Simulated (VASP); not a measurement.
# Na2Ta3 (Pm-3m) in VASP: single point with PBE

Aim: the single point of Na2Ta3 with PBE.

Program: VASP 6.6.1. These are calculated values, not measurements. Logs are shortened: lines on timing, memory, paths and dates and some standing lists are left out, and cuts for length are marked.

**1. The cell of the first run**

Symmetry: Pm-3m, No. 221, cubic system. The conventional cell has a = 4.818 Å, b = 4.818 Å, c = 4.818 Å, α = 90.00°, β = 90.00°, γ = 90.00°. Within 4.5 Å of Na (site symmetry m-3m) lie 12 Ta at 3.41 Å and 8 Na at 4.17 Å. Within 3.2 Å of Na (site symmetry m-3m) lie 6 Ta at 2.41 Å. Within 3.2 Å of Ta (site symmetry 4/mmm) lie 2 Na at 2.41 Å.

The cell was generated, and may not be a known phase.

**2. Single point, PBE**

The input, INCAR:

```
SYSTEM = Na2Ta3
PREC = Accurate
ENCUT = 500
EDIFF = 1E-6
ISMEAR = 0
SIGMA = 0.1
LREAL = .False.
LASPH = .True.
NELM = 120
ALGO = Normal
ISIF = 2
LWAVE = .False.
LCHARG = .True.
GGA = PE
LELF = .True.
LVHAR = .True.
NBANDS = 32
GGA_COMPAT = .False.
```

The input, KPOINTS:

```
Automatic mesh
0
Gamma
  4 4 4
  0 0 0
```

The input, POSCAR:

```
Na2Ta3
1.0
    4.8177170459      0.0000000000      0.0000000000
    0.0000000000      4.8177170459      0.0000000000
    0.0000000000      0.0000000000      4.8177170459
Na Ta
2 3
Direct
    0.0000000000      0.0000000000      0.0000000000
    0.5000000000      0.5000000000      0.5000000000
    0.0000000000      0.5000000000      0.5000000000
    0.5000000000      0.0000000000      0.5000000000
    0.5000000000      0.5000000000      0.0000000000
```

Potentials or basis: VASP PAW PBE potentials, release 64 (Na_pv, Ta_pv).

On the command line:

```bash
$ cat potpaw_PBE.64/Na_pv/POTCAR potpaw_PBE.64/Ta_pv/POTCAR > POTCAR
$ mpirun -np 1 vasp_std > vasp.out
```

OUTCAR:

```text
SYSTEM = Na2Ta3
   PREC = Accurate
   ENCUT = 500
   EDIFF = 1E-6
   ISMEAR = 0
   LREAL = .False.
   LASPH = .True.
   NELM = 120
   ISIF = 2
   GGA = PE

 ion  position               nearest neighbor table
   1  0.000  0.000  0.000-
   2  0.500  0.500  0.500-   3 2.41   4 2.41   5 2.41   5 2.41   4 2.41   3 2.41
   3  0.000  0.500  0.500-   2 2.41   2 2.41   5 3.41   5 3.41   4 3.41   4 3.41   4 3.41   5 3.41
                             5 3.41   4 3.41
   4  0.500  0.000  0.500-   2 2.41   2 2.41   5 3.41   5 3.41   3 3.41   3 3.41   5 3.41   5 3.41
                             3 3.41   3 3.41
   5  0.500  0.500  0.000-   2 2.41   2 2.41   4 3.41   3 3.41   3 3.41   4 3.41   4 3.41   4 3.41
                             3 3.41   3 3.41

  LATTYP: Found a simple cubic cell.
 ALAT       =     4.8177170459

  Lattice vectors:

 A1 = (   4.8177170459,   0.0000000000,   0.0000000000)
 A2 = (   0.0000000000,   4.8177170459,   0.0000000000)
 A3 = (   0.0000000000,   0.0000000000,   4.8177170459)

Analysis of symmetry for initial positions (statically):
=====================================================================
 Subroutine PRICEL returns:
 Original cell was already a primitive cell.

 Routine SETGRP: Setting up the symmetry group for a
 simple cubic supercell.

 Subroutine GETGRP returns: Found 48 space group operations
 (whereof 48 operations were pure point group operations)
 out of a pool of 48 trial point group operations.

The static configuration has the point symmetry O_h .

Analysis of symmetry for dynamics (positions and initial velocities):
=====================================================================
 Subroutine PRICEL returns:
 Original cell was already a primitive cell.

 Routine SETGRP: Setting up the symmetry group for a
 simple cubic supercell.

 Subroutine GETGRP returns: Found 48 space group operations
 (whereof 48 operations were pure point group operations)
 out of a pool of 48 trial point group operations.

The dynamic configuration has the point symmetry O_h .

 Subroutine INISYM returns: Found 48 space group operations
 (whereof 48 operations are pure point group operations),
 and found     1 'primitive' translations

[... 83 lines left out ...]
   ENCUT  =  500.0 eV  36.75 Ry    6.06 a.u.   8.78  8.78  8.78*2*pi/ulx,y,z
   NELM   =    120;   NELMIN=  2; NELMDL= -5     # of ELM steps
   EDIFF  = 0.1E-05   stopping-criterion for ELM
   LREAL  =      F    real-space projection
   EDIFFG = 0.1E-04   stopping-criterion for IOM
   NSW    =      0    number of steps for IOM
   IBRION =     -1    ionic relax: 0-MD 1-quasi-New 2-CG
   NFREE  =      0    steps in history (QN), initial steepest desc. (CG)
   ISIF   =      2    stress and relaxation
   ISYM   =      2    0-nonsym 1-usesym 2-fastsym
   POTIM  = 0.5000    time-step for ionic-motion
   TEBEG  =    0.0;   TEEND  =   0.0 temperature during run
   PSTRESS=    0.0 pullay stress
   NELECT =      47.0000    total number of electrons
   NUPDOWN=      -1.0000    fix difference up-down
   EMIN   =  10.00;   EMAX   =-10.00  energy-range for DOS
   EFERMI =   0.00;   METHOD = LEGACY
   ISMEAR =     0;   SIGMA  =   0.10  broadening in eV -4-tet -1-fermi 0-gaus
   EFERMI_NEDOS =   21; number of points for ismear=-14 and -15
   IALGO  =     38    algorithm
   IMIX   =      4    mixing-type and parameters
     AMIX     =   0.40;   BMIX     =  1.00
     AMIX_MAG =   1.60;   BMIX_MAG =  1.00
  volume/ion in A,a.u.               =      22.36       150.92
  Fermi-wavevector in a.u.,A,eV,Ry     =   1.226308  2.317386 20.460861  1.503831
  Thomas-Fermi vector in A             =   2.361313
   LORBIT       =      0    0 simple, 1 ext, 2 COOP (PROOUT), +10 PAW based schemes
   GGA     = PE    functional components
   LHFCALC =     F    Hartree Fock is set to
   AEXX    =    0.0000 exact exchange contribution
   IVDW    =     0    specifies the selected vdW correction
   LEPSILON=     F    determine dielectric tensor
   LRPA    =     F    only Hartree local field effects (RPA)
 non-spin polarized calculation
 Gauss-broadening in eV      SIGMA  =   0.10
  energy-cutoff  :      500.00
  volume of cell :      111.82
 maximum number of plane-waves:      2897
 NGX is ok and might be reduce to    36

 number of electron      46.9999943 magnetization

 Free energy of the ion-electron system (eV)
  ---------------------------------------------------
  ext. energy  EPLUGINS =         0.00000000
  ---------------------------------------------------
  free energy    TOTEN  =       -25.57538238 eV

  energy without entropy =      -25.52246882  energy(sigma->0) =      -25.54892560

 E-fermi :   2.7919     XC(G=0): -10.1735

 val. band max:        2.7391176797   @ k =   0.5000   0.2500   0.2500
 cond. band min:       2.7936111883   @ k =   0.5000   0.2500   0.2500
 fundamental gap:      0.0544935086
 Fermi energy:         2.7919263942

 k-point     1 :       0.0000    0.0000    0.0000
  band No.  band energies     occupation
      1     -32.1754      2.00000
      2     -32.1754      2.00000
      3     -32.1754      2.00000
      4     -31.9813      2.00000
      5     -31.9813      2.00000
      6     -31.9813      2.00000
[... 339 lines left out ...]
     31       4.8719      0.00000
     32       6.0973      0.00000

------------------------ aborting loop because EDIFF is reached ----------------------------------------

  FORCE on cell =-STRESS in cart. coord.  units (eV):
  Direction    XX          YY          ZZ          XY          YZ          ZX
  --------------------------------------------------------------------------------------
  -------------------------------------------------------------------------------------
  Total        0.1616635      0.1616635      0.1616635      0.0000000     -0.0000000      0.0000000
  in kB        2.3163212      2.3163212      2.3163212      0.0000000     -0.0000000      0.0000000
  external PRESSURE =       2.3163212 kB  Pullay stress =       0.0000000 kB

 VOLUME and BASIS-vectors are now :
 -----------------------------------------------------------------------------
  energy-cutoff  :      500.00
  volume of cell :      111.82
      direct lattice vectors                 reciprocal lattice vectors
     4.817717046  0.000000000  0.000000000     0.207567192  0.000000000  0.000000000
     0.000000000  4.817717046  0.000000000     0.000000000  0.207567192  0.000000000
     0.000000000  0.000000000  4.817717046     0.000000000  0.000000000  0.207567192

 POSITION                                       TOTAL-FORCE (eV/Angst)
 -----------------------------------------------------------------------------------
      0.00000      0.00000      0.00000         0.000000      0.000000      0.000000
      2.40886      2.40886      2.40886         0.000000      0.000000      0.000000
      0.00000      2.40886      2.40886         0.000000      0.000000      0.000000
      2.40886      0.00000      2.40886         0.000000      0.000000      0.000000
      2.40886      2.40886      0.00000         0.000000      0.000000      0.000000
 -----------------------------------------------------------------------------------
    total drift:                                0.000000      0.000000      0.000000

  FREE ENERGIE OF THE ION-ELECTRON SYSTEM (eV)
  ---------------------------------------------------
  free  energy   TOTEN  =       -25.5753823756 eV

  energy  without entropy=      -25.5224688188  energy(sigma->0) =      -25.54892560
```

It took 26 s on 1 thread of Intel Xeon 8481C, shared host; peak memory 0.21 GiB.

Results:

- Free energy: -25.5754 eV
- Pressure: 0.2 GPa
- Band gap on the k mesh: zero (an odd number of electrons rules out a gap without spin polarisation)

Levels at points of the mesh, in eV from the Fermi level:
```csv
k point,band 19,band 20,band 21,band 22,band 23,band 24,band 25,band 26,band 27,band 28
"(0.00, 0.00, 0.00)",-1.74,-1.74,-1.61,-1.61,1.50,1.50,1.50,1.71,1.71,1.71
"(0.50, 0.00, 0.00)",-1.25,-0.87,-0.87,-0.24,-0.24,-0.21,0.64,0.71,0.94,1.36
"(0.50, 0.50, 0.00)",-1.32,-0.97,-0.35,-0.32,-0.32,-0.24,-0.24,0.81,1.15,1.15
"(0.50, 0.50, 0.50)",-1.87,0.18,0.18,0.18,0.46,0.46,0.46,0.57,1.16,1.16
```

Caveat: spin-orbit coupling is left out, which moves the levels of the heavy elements.

The gap in the log of VASP goes by the Fermi energy; the results here count the filled bands.